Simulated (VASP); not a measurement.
# CO2 (I-42d) in VASP: further runs

Aim: see how the results for CO2 move with the level of theory and the settings. Levels: PBE, PBEsol. Tasks: single point.

Everything below comes from runs of VASP 6.6.1. Logs are shortened: lines on timing, memory, paths and dates and some standing lists are left out, and cuts for length are marked.

## (1) The cell of the first run

It takes space group I-42d (No. 122, tetragonal). Conventional cell: a = 3.949 Å, b = 3.949 Å, c = 6.028 Å, α = 90.00°, β = 90.00°, γ = 90.00°. Within 1.9 Å of O (site symmetry 2) lie 2 C at 1.40 Å. Within 1.9 Å of C (site symmetry -4) lie 4 O at 1.40 Å.

## (2) Single point, PBE

Input file INCAR:

```
SYSTEM = CO2
  PREC = Accurate
  ENCUT = 1340
  EDIFF = 1E-6
  ISMEAR = 0
  SIGMA = 0.013000000000000001
  LREAL = .FALSE.
  LASPH = .TRUE.
  NELM = 120
  ALGO = Normal
  ISIF = 2
  LWAVE = .FALSE.
  LCHARG = .FALSE.
  GGA = PE
  NBANDS = 25
  GGA_COMPAT = .FALSE.
```

Input file KPOINTS:

```
Automatic mesh
0
G
  9 9 9
  0 0 0
```

Input file POSCAR:

```
CO2
1.0
   -1.9747270000      1.9747270000      3.0140580000
    1.9747270000     -1.9747270000      3.0140580000
    1.9747270000      1.9747270000     -3.0140580000
O C
4 2
Direct
    0.8750000000      0.9597980000      0.5847980000
    0.3750000000      0.2902020000      0.4152020000
    0.0402020000      0.6250000000      0.9152020000
    0.7097980000      0.1250000000      0.0847980000
    0.0000000000      0.0000000000      0.0000000000
    0.7500000000      0.2500000000      0.5000000000
```

Potentials or basis: VASP PAW PBE potentials, release 64 (O_h, C_h).

The run is started by

```
$ cat potpaw_PBE.64/O_h/POTCAR potpaw_PBE.64/C_h/POTCAR > POTCAR
$ mpirun -np 1 vasp_std > vasp.out
```

OUTCAR:

```text
SYSTEM = CO2
   PREC = Accurate
   ENCUT = 1340
   EDIFF = 1E-6
   ISMEAR = 0
   LREAL = .FALSE.
   LASPH = .TRUE.
   NELM = 120
   ISIF = 2
   GGA = PE

 ion  position               nearest neighbor table
   1  0.875  0.960  0.585-   5 1.40   6 1.40
   2  0.375  0.290  0.415-   5 1.40   6 1.40
   3  0.040  0.625  0.915-   6 1.40   5 1.40
   4  0.710  0.125  0.085-   5 1.40   6 1.40
   5  0.000  0.000  0.000-   1 1.40   2 1.40   4 1.40   3 1.40
   6  0.750  0.250  0.500-   1 1.40   3 1.40   4 1.40   2 1.40

  LATTYP: Found a body centered tetragonal cell.
 ALAT       =     3.9494540000
 C/A-ratio  =     1.5263162959

  Lattice vectors:

 A1 = (  -1.9747270000,   1.9747270000,   3.0140580000)
 A2 = (   1.9747270000,  -1.9747270000,   3.0140580000)
 A3 = (   1.9747270000,   1.9747270000,  -3.0140580000)

Analysis of symmetry for initial positions (statically):
=====================================================================
 Subroutine PRICEL returns:
 Original cell was already a primitive cell.

 Routine SETGRP: Setting up the symmetry group for a
 body centered tetragonal supercell.

 Subroutine GETGRP returns: Found  8 space group operations
 (whereof  4 operations were pure point group operations)
 out of a pool of 16 trial point group operations.

The static configuration has the point symmetry S_4 .
 The point group associated with its full space group is D_2d.

Analysis of symmetry for dynamics (positions and initial velocities):
=====================================================================
 Subroutine PRICEL returns:
 Original cell was already a primitive cell.

 Routine SETGRP: Setting up the symmetry group for a
 body centered tetragonal supercell.

 Subroutine GETGRP returns: Found  8 space group operations
 (whereof  4 operations were pure point group operations)
 out of a pool of 16 trial point group operations.

The dynamic configuration has the point symmetry S_4 .
 The point group associated with its full space group is D_2d.

 Subroutine INISYM returns: Found  8 space group operations
 (whereof  4 operations are pure point group operations),
 and found     1 'primitive' translations

----------------------------------------------------------------------------------------

                                     Primitive cell

  volume of cell :      47.0138

  direct lattice vectors                    reciprocal lattice vectors
    -1.974727000  1.974727000  3.014058000     0.000000000  0.253199556  0.165889309
     1.974727000 -1.974727000  3.014058000     0.253199556  0.000000000  0.165889309
     1.974727000  1.974727000 -3.014058000     0.253199556  0.253199556  0.000000000

  length of vectors
     4.108970562  4.108970562  4.108970562     0.302703284  0.302703284  0.358078246

  position of ions in fractional coordinates (direct lattice)
     0.875000000  0.959798000  0.584798000
     0.375000000  0.290202000  0.415202000
     0.040202000  0.625000000  0.915202000
     0.709798000  0.125000000  0.084798000
     0.000000000  0.000000000  0.000000000
     0.750000000  0.250000000  0.500000000

  ion indices of the primitive-cell ions
   primitive index   ion index
                 1           1
                 2           2
                 3           3
                 4           4
                 5           5
                 6           6

----------------------------------------------------------------------------------------

 KPOINTS: Automatic mesh

Automatic generation of k-mesh.
 Grid dimensions read from file:
 generate k-points for:    9    9    9

 Generating k-lattice:

  Cartesian coordinates                     Fractional coordinates (reciprocal lattice)
     0.000000000  0.028133284  0.018432145     0.111111111 -0.000000000  0.000000000
     0.028133284  0.000000000  0.018432145    -0.000000000  0.111111111  0.000000000
     0.028133284  0.028133284  0.000000000     0.000000000  0.000000000  0.111111111

  Length of vectors
     0.033633698  0.033633698  0.039786472

  Shift w.r.t. Gamma in fractional coordinates (k-lattice)
     0.000000000  0.000000000  0.000000000

 Subroutine IBZKPT returns following result:
 ===========================================

 Found     75 irreducible k-points:

 Following reciprocal coordinates:
            Coordinates               Weight
  0.000000  0.000000  0.000000      1.000000
  0.111111 -0.000000  0.000000      8.000000
  0.222222 -0.000000  0.000000      8.000000
  0.333333 -0.000000  0.000000      8.000000
  0.444444 -0.000000  0.000000      8.000000
  0.111111  0.111111  0.000000      8.000000
[... 16 lines left out ...]
 -0.333333  0.333333  0.000000      4.000000
  0.444444  0.444444  0.000000      8.000000
 [... further k-points ...]
   k-points           NKPTS =     75   k-points in BZ     NKDIM =     75   number of bands    NBANDS=     25
   number of dos      NEDOS =    301   number of ions     NIONS =      6
   total plane-waves  NPLWV = 125000
   dimension x,y,z NGX =    50 NGY =   50 NGZ =   50
   dimension x,y,z NGXF=   100 NGYF=  100 NGZF=  100
   ions per type =               4   2
   NGX,Y,Z   is equivalent  to a cutoff of  20.23, 20.23, 20.23 a.u.
   NGXF,Y,Z  is equivalent  to a cutoff of  40.46, 40.46, 40.46 a.u.
 SYSTEM =  CO2
   PREC   = accura    normal or accurate (medium, high low for compatibility)
   ISTART =      0    job   : 0-new  1-cont  2-samecut
   ICHARG =      2    charge: 1-file 2-atom 10-const
   ISPIN  =      1    spin polarized calculation?
   LNONCOLLINEAR =      F non collinear calculations
   LSORBIT =      F    spin-orbit coupling
   LASPH  =      T    aspherical Exc in radial PAW
   ENCUT  = 1340.0 eV  98.49 Ry    9.92 a.u.  12.26 12.26 12.26*2*pi/ulx,y,z
   NELM   =    120;   NELMIN=  2; NELMDL= -5     # of ELM steps
   EDIFF  = 0.1E-05   stopping-criterion for ELM
   LREAL  =      F    real-space projection
   EDIFFG = 0.1E-04   stopping-criterion for IOM
   NSW    =      0    number of steps for IOM
   IBRION =     -1    ionic relax: 0-MD 1-quasi-New 2-CG
   NFREE  =      0    steps in history (QN), initial steepest desc. (CG)
   ISIF   =      2    stress and relaxation
   ISYM   =      2    0-nonsym 1-usesym 2-fastsym
   POTIM  = 0.5000    time-step for ionic-motion
   TEBEG  =    0.0;   TEEND  =   0.0 temperature during run
   PSTRESS=    0.0 pullay stress
   NELECT =      32.0000    total number of electrons
   NUPDOWN=      -1.0000    fix difference up-down
   EMIN   =  10.00;   EMAX   =-10.00  energy-range for DOS
   EFERMI =   0.00;   METHOD = LEGACY
   ISMEAR =     0;   SIGMA  =   0.01  broadening in eV -4-tet -1-fermi 0-gaus
   EFERMI_NEDOS =   21; number of points for ismear=-14 and -15
   IALGO  =     38    algorithm
   IMIX   =      4    mixing-type and parameters
     AMIX     =   0.40;   BMIX     =  1.00
     AMIX_MAG =   1.60;   BMIX_MAG =  1.00
  volume/ion in A,a.u.               =       7.84        52.88
  Fermi-wavevector in a.u.,A,eV,Ry     =   1.440068  2.721333 28.215694  2.073795
  Thomas-Fermi vector in A             =   2.558853
   LORBIT       =      0    0 simple, 1 ext, 2 COOP (PROOUT), +10 PAW based schemes
   GGA     = PE    functional components
   LHFCALC =     F    Hartree Fock is set to
   AEXX    =    0.0000 exact exchange contribution
   IVDW    =     0    specifies the selected vdW correction
   LEPSILON=     F    determine dielectric tensor
   LRPA    =     F    only Hartree local field effects (RPA)
 non-spin polarized calculation
 Gauss-broadening in eV      SIGMA  =   0.01
  energy-cutoff  :     1340.00
  volume of cell :       47.01
 maximum number of plane-waves:      5285
 NGX is ok and might be reduce to    50

 number of electron      32.0000000 magnetization

 Free energy of the ion-electron system (eV)
  ---------------------------------------------------
  ext. energy  EPLUGINS =         0.00000000
  ---------------------------------------------------
  free energy    TOTEN  =       -43.70045652 eV

  energy without entropy =      -43.70045652  energy(sigma->0) =      -43.70045652

 E-fermi :   3.1913     XC(G=0): -11.1000

 val. band max:        3.0672522314   @ k =  -0.4444   0.4444   0.4444
 cond. band min:      10.7722589837   @ k =   0.0000   0.0000   0.0000
 fundamental gap:      7.7050067523
 Fermi energy:         3.1913235994

 k-point     1 :       0.0000    0.0000    0.0000
  band No.  band energies     occupation
      1     -20.8375      2.00000
      2     -15.7884      2.00000
      3     -15.7884      2.00000
      4     -15.1716      2.00000
      5     -11.4503      2.00000
      6      -6.4930      2.00000
[... 17 lines left out ...]
     24      18.1067      0.00000
     25      18.1067      0.00000

 k-point     2 :       0.1111   -0.0000    0.0000
  band No.  band energies     occupation
      1     -20.7581      2.00000
      2     -15.9716      2.00000
      3     -15.8090      2.00000
      4     -15.2807      2.00000
      5     -11.1899      2.00000
      6      -6.4848      2.00000
[... 17 lines left out ...]
     24      18.0440      0.00000
     25      18.2075      0.00000

 k-point     3 :       0.2222   -0.0000    0.0000
  band No.  band energies     occupation
      1     -20.5313      2.00000
      2     -16.5197      2.00000
      3     -15.8545      2.00000
      4     -15.4157      2.00000
      5     -10.6172      2.00000
      6      -6.4851      2.00000
[... 552 lines left out ...]
 k-point    23 :      -0.3333    0.3333    0.0000
  band No.  band energies     occupation
      1     -19.9051      2.00000
      2     -17.6089      2.00000
      3     -15.9205      2.00000
      4     -15.6185      2.00000
      5      -9.5868      2.00000
      6      -7.5212      2.00000
[... 17 lines left out ...]
     24      17.2465      0.00000
     25      18.7274      0.00000

 k-point    24 :       0.4444    0.4444    0.0000
  band No.  band energies     occupation
      1     -18.9193      2.00000
      2     -18.7937      2.00000
      3     -15.8970      2.00000
      4     -15.8510      2.00000
      5      -8.4558      2.00000
      6      -8.2519      2.00000
[... 17 lines left out ...]
     24      17.7791      0.00000
     25      18.1226      0.00000

 [... further k-points ...]

------------------------ aborting loop because EDIFF is reached ----------------------------------------

  FORCE on cell =-STRESS in cart. coord.  units (eV):
  Direction    XX          YY          ZZ          XY          YZ          ZX
  --------------------------------------------------------------------------------------
  -------------------------------------------------------------------------------------
  Total       -0.0715822     -0.0715822     -0.5470806      0.0000000     -0.0000000      0.0000000
  in kB       -2.4394373     -2.4394373    -18.6438733      0.0000000     -0.0000000      0.0000000
  external PRESSURE =      -7.8409160 kB  Pullay stress =       0.0000000 kB

 VOLUME and BASIS-vectors are now :
 -----------------------------------------------------------------------------
  energy-cutoff  :     1340.00
  volume of cell :       47.01
      direct lattice vectors                 reciprocal lattice vectors
    -1.974727000  1.974727000  3.014058000     0.000000000  0.253199556  0.165889309
     1.974727000 -1.974727000  3.014058000     0.253199556  0.000000000  0.165889309
     1.974727000  1.974727000 -3.014058000     0.253199556  0.253199556  0.000000000

 POSITION                                       TOTAL-FORCE (eV/Angst)
 -----------------------------------------------------------------------------------
      1.32227      0.98736      3.76757         0.012949      0.000000      0.000000
      0.65246      0.98736      0.75351        -0.012949      0.000000      0.000000
      2.96209      0.65246     -0.75351        -0.000000     -0.012949      0.000000
     -0.98736      1.32227      2.26054        -0.000000      0.012949      0.000000
      0.00000      0.00000      0.00000        -0.000000      0.000000     -0.000000
     -0.00000      1.97473      1.50703        -0.000000      0.000000     -0.000000
 -----------------------------------------------------------------------------------
    total drift:                               -0.000000     -0.000000     -0.000000

  FREE ENERGIE OF THE ION-ELECTRON SYSTEM (eV)
  ---------------------------------------------------
  free  energy   TOTEN  =       -43.7004565181 eV

  energy  without entropy=      -43.7004565181  energy(sigma->0) =      -43.70045652
```

It took 4.1 min on 1 thread of Intel Xeon 6975P-C (Granite Rapids), shared host; peak memory 0.5 GiB.

What came out:

```
Free energy            : -43.7005 eV
Pressure               : -0.8 GPa
Largest force          : 0.013 eV/Å
Band gap on the k mesh : 7.71 eV (least direct gap 8.15 eV)
```

Forces in eV/Å, atoms in the order of the input:
```
O    0.013  0.000  0.000
O   -0.013  0.000  0.000
O    0.000 -0.013  0.000
O    0.000  0.013  0.000
C    0.000  0.000  0.000
C    0.000  0.000  0.000
```

A k mesh can miss the band edges.

## (3) Single point, PBEsol

Input file INCAR:

```
SYSTEM = CO2
  PREC = Accurate
  ENCUT = 600
  EDIFF = 1E-6
  ISMEAR = 0
  SIGMA = 0.01
  LREAL = .FALSE.
  LASPH = .TRUE.
  NELM = 120
  ALGO = Normal
  ISIF = 2
  LWAVE = .FALSE.
  LCHARG = .FALSE.
  GGA = PS
  NBANDS = 25
  GGA_COMPAT = .FALSE.
```

Input file KPOINTS:

```
regular mesh
0
G
  4 4 4
  0 0 0
```

POSCAR is that of step 2.

Potentials or basis: VASP PAW PBE potentials, release 64 (O, C).

The run is started by

```
$ cat potpaw_PBE.64/O/POTCAR potpaw_PBE.64/C/POTCAR > POTCAR
$ mpirun -np 1 vasp_std > vasp.out
```

It took 18 s on 1 thread of Intel Xeon 8481C, shared host; peak memory 0.19 GiB.

It converged, with:

```
Free energy            : -46.1152 eV
Pressure               : -5.4 GPa
Largest force          : 0.123 eV/Å
Band gap on the k mesh : 7.53 eV (least direct gap 8.00 eV)
```

Forces in eV/Å, atoms in the order of the input:
```
O    0.123  0.000  0.000
O   -0.123  0.000  0.000
O    0.000 -0.123  0.000
O    0.000  0.123  0.000
C    0.000  0.000  0.000
C    0.000  0.000  0.000
```

Stress tensor (GPa, compression positive):
```
-4.85  0.00  0.00
 0.00 -4.85  0.00
 0.00  0.00 -6.53
```

Levels at points of the mesh, in eV from the valence-band top:
| k point | band 13 | band 14 | band 15 | band 16 | band 17 | band 18 | band 19 | band 20 |
| --- | --- | --- | --- | --- | --- | --- | --- | --- |
| (0.00, 0.00, 0.00) | -1.18 | -0.88 | -0.88 | -0.48 | 7.53 | 9.01 | 9.11 | 9.11 |
| (0.50, 0.00, 0.00) | -1.71 | -1.37 | -0.41 | 0.00 | 8.08 | 9.35 | 9.52 | 10.14 |
| (0.50, 0.50, 0.00) | -0.64 | -0.64 | -0.50 | -0.50 | 8.74 | 8.74 | 9.80 | 9.80 |
| (0.50, 0.50, 0.50) | -2.85 | -2.85 | 0.00 | 0.00 | 8.72 | 8.72 | 10.55 | 10.55 |

Caveat: the k points lie up to 0.48 Å⁻¹ apart; the PAW data sets were made with another functional, which shifts forces and pressure a little. A k mesh can miss the band edges.
